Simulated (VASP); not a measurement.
# TmSb2Cl2 (P-3m1) in VASP: further runs

Runs on TmSb2Cl2. Level: PBE. Tasks: single point, relaxation of cell and atoms.

Program: VASP 6.6.1. These are calculated values, not measurements. Logs are shortened: lines on timing, memory, paths and dates and some standing lists are left out, and cuts for length are marked.

## 1. The cell of the first run

It takes space group P-3m1 (No. 164, trigonal). The conventional cell has a = 3.927 Å, b = 3.927 Å, c = 11.960 Å, α = 90.00°, β = 90.00°, γ = 120.00°. Tm (site symmetry -3m) has 6 Cl at 2.72 Å within 3.6 Å. Within 3.7 Å of Sb (site symmetry 3m) lie 3 Sb at 2.84 Å. Cl (site symmetry 3m) has 3 Tm at 2.72 Å within 3.6 Å.

The cell was generated, and may not be a known phase.

## 2. Single point, PBE

INCAR

```
PREC = Accurate
ENCUT = 500
EDIFF = 1E-6
ISMEAR = 0
SIGMA = 0.1
LREAL = False
LASPH = True
NELM = 200
ALGO = Normal
ISIF = 2
LWAVE = False
LCHARG = False
GGA = PE
NBANDS = 24
GGA_COMPAT = False
LMAXMIX = 6
```

KPOINTS

```
regular mesh
0
Gamma
  6 6 2
```

POSCAR

```
TmSb2Cl2
1.0
    3.9266394054     -0.0000000023      0.0000000000
   -1.9633197007      3.4005694777      0.0000000000
    0.0000000000      0.0000000000     11.9599765099
Tm Sb Cl
1 2 2
Direct
    0.0000000000      0.0000000000      0.0000000000
    0.3333333333      0.6666666667      0.5712360009
    0.6666666667      0.3333333333      0.4287639991
    0.3333333333      0.6666666667      0.1256047097
    0.6666666667      0.3333333333      0.8743952903
```

Potentials or basis: VASP PAW PBE potentials, release 64 (Tm_3, Sb, Cl), 4f in core.

The run is started by

```
$ cat potpaw_PBE.64/Tm_3/POTCAR potpaw_PBE.64/Sb/POTCAR potpaw_PBE.64/Cl/POTCAR > POTCAR
$ mpirun -np 1 vasp_std > vasp.out
```

OUTCAR:

```text
PREC = Accurate
   ENCUT = 500
   EDIFF = 1E-6
   ISMEAR = 0
   LREAL = False
   LASPH = True
   NELM = 200
   ISIF = 2
   GGA = PE

 ion  position               nearest neighbor table
   1  0.000  0.000  0.000-   4 2.72   5 2.72   4 2.72   5 2.72   5 2.72   4 2.72
   2  0.333  0.667  0.571-   3 2.84   3 2.84   3 2.84
   3  0.667  0.333  0.429-   2 2.84   2 2.84   2 2.84
   4  0.333  0.667  0.126-   1 2.72   1 2.72   1 2.72
   5  0.667  0.333  0.874-   1 2.72   1 2.72   1 2.72

  LATTYP: Found a hexagonal cell.
 ALAT       =     3.9266394054
 C/A-ratio  =     3.0458555714

  Lattice vectors:

 A1 = (   3.9266394054,  -0.0000000023,   0.0000000000)
 A2 = (  -1.9633197007,   3.4005694777,   0.0000000000)
 A3 = (   0.0000000000,   0.0000000000,  11.9599765099)

Analysis of symmetry for initial positions (statically):
=====================================================================
 Subroutine PRICEL returns:
 Original cell was already a primitive cell.

 Routine SETGRP: Setting up the symmetry group for a
 hexagonal supercell.

 Subroutine GETGRP returns: Found 12 space group operations
 (whereof 12 operations were pure point group operations)
 out of a pool of 24 trial point group operations.

The static configuration has the point symmetry D_3d.

Analysis of symmetry for dynamics (positions and initial velocities):
=====================================================================
 Subroutine PRICEL returns:
 Original cell was already a primitive cell.

 Routine SETGRP: Setting up the symmetry group for a
 hexagonal supercell.

 Subroutine GETGRP returns: Found 12 space group operations
 (whereof 12 operations were pure point group operations)
 out of a pool of 24 trial point group operations.

The dynamic configuration has the point symmetry D_3d.

 Subroutine INISYM returns: Found 12 space group operations
 (whereof 12 operations are pure point group operations),
 and found     1 'primitive' translations

----------------------------------------------------------------------------------------

                                     Primitive cell

  volume of cell :     159.6993

  direct lattice vectors                    reciprocal lattice vectors
     3.926639405 -0.000000002  0.000000000     0.254670699  0.147034196  0.000000000
    -1.963319701  3.400569478  0.000000000     0.000000000  0.294068393  0.000000000
     0.000000000  0.000000000 11.959976510     0.000000000  0.000000000  0.083612204

  length of vectors
     3.926639405  3.926639405 11.959976510     0.294068393  0.294068393  0.083612204

  position of ions in fractional coordinates (direct lattice)
     0.000000000  0.000000000  0.000000000
     0.333333333  0.666666667  0.571236001
     0.666666667  0.333333333  0.428763999
     0.333333333  0.666666667  0.125604710
     0.666666667  0.333333333  0.874395290

  ion indices of the primitive-cell ions
   primitive index   ion index
                 1           1
                 2           2
                 3           3
                 4           4
                 5           5

----------------------------------------------------------------------------------------

 KPOINTS: regular mesh

Automatic generation of k-mesh.
 Grid dimensions read from file:
 generate k-points for:    6    6    2

 Generating k-lattice:

  Cartesian coordinates                     Fractional coordinates (reciprocal lattice)
     0.042445116  0.024505699  0.000000000     0.166666667  0.000000000  0.000000000
     0.000000000  0.049011399  0.000000000    -0.000000000  0.166666667  0.000000000
     0.000000000  0.000000000  0.041806102     0.000000000  0.000000000  0.500000000

  Length of vectors
     0.049011399  0.049011399  0.041806102

  Shift w.r.t. Gamma in fractional coordinates (k-lattice)
     0.000000000  0.000000000  0.000000000

 Subroutine IBZKPT returns following result:
 ===========================================

 Found     14 irreducible k-points:

 Following reciprocal coordinates:
            Coordinates               Weight
  0.000000  0.000000  0.000000      1.000000
  0.166667  0.000000  0.000000      6.000000
  0.333333  0.000000  0.000000      6.000000
  0.500000  0.000000  0.000000      3.000000
  0.166667  0.166667  0.000000      6.000000
  0.333333  0.166667  0.000000     12.000000
  0.333333  0.333333  0.000000      2.000000
  0.000000  0.000000  0.500000      1.000000
  0.166667  0.000000  0.500000      6.000000
  0.333333  0.000000  0.500000      6.000000
  0.500000  0.000000  0.500000      3.000000
  0.166667  0.166667  0.500000      6.000000
  0.333333  0.166667  0.500000     12.000000
  0.333333  0.333333  0.500000      2.000000
   k-points           NKPTS =     14   k-points in BZ     NKDIM =     14   number of bands    NBANDS=     24
   number of dos      NEDOS =    301   number of ions     NIONS =      5
   total plane-waves  NPLWV =  81000
   dimension x,y,z NGX =    30 NGY =   30 NGZ =   90
   dimension x,y,z NGXF=    60 NGYF=   60 NGZF=  180
   ions per type =               1   2   2
   NGX,Y,Z   is equivalent  to a cutoff of  12.70, 12.70, 12.51 a.u.
   NGXF,Y,Z  is equivalent  to a cutoff of  25.40, 25.40, 25.02 a.u.
 SYSTEM =  unknown system
   PREC   = accura    normal or accurate (medium, high low for compatibility)
   ISTART =      0    job   : 0-new  1-cont  2-samecut
   ICHARG =      2    charge: 1-file 2-atom 10-const
   ISPIN  =      1    spin polarized calculation?
   LNONCOLLINEAR =      F non collinear calculations
   LSORBIT =      F    spin-orbit coupling
   LASPH  =      T    aspherical Exc in radial PAW
   ENCUT  =  500.0 eV  36.75 Ry    6.06 a.u.   7.16  7.16 21.81*2*pi/ulx,y,z
   NELM   =    200;   NELMIN=  2; NELMDL= -5     # of ELM steps
   EDIFF  = 0.1E-05   stopping-criterion for ELM
   LREAL  =      F    real-space projection
   EDIFFG = 0.1E-04   stopping-criterion for IOM
   NSW    =      0    number of steps for IOM
   IBRION =     -1    ionic relax: 0-MD 1-quasi-New 2-CG
   NFREE  =      0    steps in history (QN), initial steepest desc. (CG)
   ISIF   =      2    stress and relaxation
   ISYM   =      2    0-nonsym 1-usesym 2-fastsym
   POTIM  = 0.5000    time-step for ionic-motion
   TEBEG  =    0.0;   TEEND  =   0.0 temperature during run
   PSTRESS=    0.0 pullay stress
   NELECT =      33.0000    total number of electrons
   NUPDOWN=      -1.0000    fix difference up-down
   EMIN   =  10.00;   EMAX   =-10.00  energy-range for DOS
   EFERMI =   0.00;   METHOD = LEGACY
   ISMEAR =     0;   SIGMA  =   0.10  broadening in eV -4-tet -1-fermi 0-gaus
   EFERMI_NEDOS =   21; number of points for ismear=-14 and -15
   IALGO  =     38    algorithm
   IMIX   =      4    mixing-type and parameters
     AMIX     =   0.40;   BMIX     =  1.00
     AMIX_MAG =   1.60;   BMIX_MAG =  1.00
  volume/ion in A,a.u.               =      31.94       215.54
  Fermi-wavevector in a.u.,A,eV,Ry     =   0.967858  1.828987 12.745255  0.936750
  Thomas-Fermi vector in A             =   2.097779
   LORBIT       =      0    0 simple, 1 ext, 2 COOP (PROOUT), +10 PAW based schemes
   GGA     = PE    functional components
   LHFCALC =     F    Hartree Fock is set to
   AEXX    =    0.0000 exact exchange contribution
   IVDW    =     0    specifies the selected vdW correction
   LEPSILON=     F    determine dielectric tensor
   LRPA    =     F    only Hartree local field effects (RPA)
 non-spin polarized calculation
 Gauss-broadening in eV      SIGMA  =   0.10
  energy-cutoff  :      500.00
  volume of cell :      159.70
 maximum number of plane-waves:      4092
 NGX is ok and might be reduce to    30
   NGX = 15   NGY = 15   NGZ = 43

 number of electron      33.0000004 magnetization

 Free energy of the ion-electron system (eV)
  ---------------------------------------------------
  ext. energy  EPLUGINS =         0.00000000
  ---------------------------------------------------
  free energy    TOTEN  =       -21.57717163 eV

  energy without entropy =      -21.55488047  energy(sigma->0) =      -21.56602605

 E-fermi :   4.7690     XC(G=0):  -8.3933

 val. band max:        4.7608046876   @ k =   0.3333   0.3333   0.5000
 cond. band min:       4.8018061378   @ k =   0.3333   0.3333   0.0000
 fundamental gap:      0.0410014502
 Fermi energy:         4.7690178068

 k-point     1 :       0.0000    0.0000    0.0000
  band No.  band energies     occupation
      1     -22.5998      2.00000
      2     -22.4974      2.00000
      3     -22.4974      2.00000
      4     -13.6291      2.00000
      5     -13.1005      2.00000
      6      -8.0138      2.00000
[... 16 lines left out ...]
     23       6.9519      0.00000
     24       7.2114      0.00000

 k-point     2 :       0.1667    0.0000    0.0000
  band No.  band energies     occupation
      1     -22.5863      2.00000
      2     -22.5486      2.00000
      3     -22.5073      2.00000
      4     -13.5040      2.00000
      5     -13.1308      2.00000
      6      -7.6786      2.00000
[... 16 lines left out ...]
     23       7.4045      0.00000
     24       7.5315      0.00000

 k-point     3 :       0.3333    0.0000    0.0000
  band No.  band energies     occupation
      1     -22.6503      2.00000
      2     -22.5567      2.00000
      3     -22.5271      2.00000
      4     -13.3000      2.00000
      5     -13.1409      2.00000
      6      -6.7266      2.00000
[... 16 lines left out ...]
     23       7.4993      0.00000
     24       7.9304      0.00000
[... 244 lines left out ...]
 k-point    13 :       0.3333    0.1667    0.5000
  band No.  band energies     occupation
      1     -22.6716      2.00000
      2     -22.5656      2.00000
      3     -22.5424      2.00000
      4     -13.2314      2.00000
      5     -13.1106      2.00000
      6      -5.8863      2.00000
[... 16 lines left out ...]
     23       7.7844      0.00000
     24       8.3174      0.00000

 k-point    14 :       0.3333    0.3333    0.5000
  band No.  band energies     occupation
      1     -22.6330      2.00000
      2     -22.6330      2.00000
      3     -22.5369      2.00000
      4     -13.1463      2.00000
      5     -13.1463      2.00000
      6      -4.7747      2.00000
[... 16 lines left out ...]
     23       8.1765      0.00000
     24       8.1765      0.00000

------------------------ aborting loop because EDIFF is reached ----------------------------------------

  FORCE on cell =-STRESS in cart. coord.  units (eV):
  Direction    XX          YY          ZZ          XY          YZ          ZX
  --------------------------------------------------------------------------------------
  -------------------------------------------------------------------------------------
  Total        0.1240598      0.1240598      0.5809729      0.0000000     -0.0000000     -0.0000000
  in kB        1.2446257      1.2446257      5.8285893      0.0000000     -0.0000000     -0.0000000
  external PRESSURE =       2.7726136 kB  Pullay stress =       0.0000000 kB

 VOLUME and BASIS-vectors are now :
 -----------------------------------------------------------------------------
  energy-cutoff  :      500.00
  volume of cell :      159.70
      direct lattice vectors                 reciprocal lattice vectors
     3.926639405 -0.000000002  0.000000000     0.254670699  0.147034196  0.000000000
    -1.963319701  3.400569478  0.000000000     0.000000000  0.294068393  0.000000000
     0.000000000  0.000000000 11.959976510     0.000000000  0.000000000  0.083612204

 POSITION                                       TOTAL-FORCE (eV/Angst)
 -----------------------------------------------------------------------------------
      0.00000      0.00000      0.00000        -0.000000      0.000000     -0.000000
      0.00000      2.26705      6.83197        -0.000000      0.000000      0.091493
      1.96332      1.13352      5.12801         0.000000     -0.000000     -0.091493
      0.00000      2.26705      1.50223         0.000000     -0.000000      0.027336
      1.96332      1.13352     10.45775        -0.000000      0.000000     -0.027336
 -----------------------------------------------------------------------------------
    total drift:                               -0.000000     -0.000000     -0.000000

  FREE ENERGIE OF THE ION-ELECTRON SYSTEM (eV)
  ---------------------------------------------------
  free  energy   TOTEN  =       -21.5771716263 eV

  energy  without entropy=      -21.5548804679  energy(sigma->0) =      -21.56602605
```

It took 40 s on 1 thread of Intel Xeon 6975P-C (Granite Rapids), shared host; peak memory 0.28 GiB.

Results:

| Quantity | Value |
| --- | --- |
| Free energy | -21.5772 eV |
| Pressure | 0.3 GPa |
| Largest force | 0.091 eV/Å |
| Band gap on the k mesh | zero (an odd number of electrons rules out a gap without spin polarisation) |

Forces on the atoms (eV/Å):
```
Tm   0.000  0.000  0.000
Sb   0.000  0.000  0.091
Sb   0.000  0.000 -0.091
Cl   0.000  0.000  0.027
Cl   0.000  0.000 -0.027
```

Levels at points of the mesh, in eV from the Fermi level:
```csv
k point,band 13,band 14,band 15,band 16,band 17,band 18,band 19,band 20
"(0.00, 0.00, 0.00)",-5.57,-2.18,-0.55,-0.55,0.58,0.59,0.59,1.29
"(0.50, 0.00, 0.00)",-6.02,-4.29,-2.83,-2.39,-0.61,0.72,1.00,2.26
"(0.00, 0.00, 0.50)",-5.57,-2.01,-0.55,-0.55,0.33,0.59,0.59,0.92
"(0.50, 0.00, 0.50)",-6.02,-4.27,-2.84,-2.39,-0.61,0.72,0.99,2.26
```

Caveat: spin-orbit coupling is left out, which moves the levels of the heavy elements; this functional lacks dispersion, which binds layers or chains, so the pressure and a relaxed spacing across them are unreliable; the 4f electrons are frozen in the core, so they carry no moment and show no levels; an odd number of electrons without spin polarisation forces a metal; a magnetic or distorted state may lie lower; the run has no spin polarisation. With open d or f shells a metallic result of PBE can be an artefact of self-interaction; +U or a hybrid may open a gap.

[end of part 1 of 3]

The gap in the log of VASP goes by the Fermi energy; the results here count the filled bands.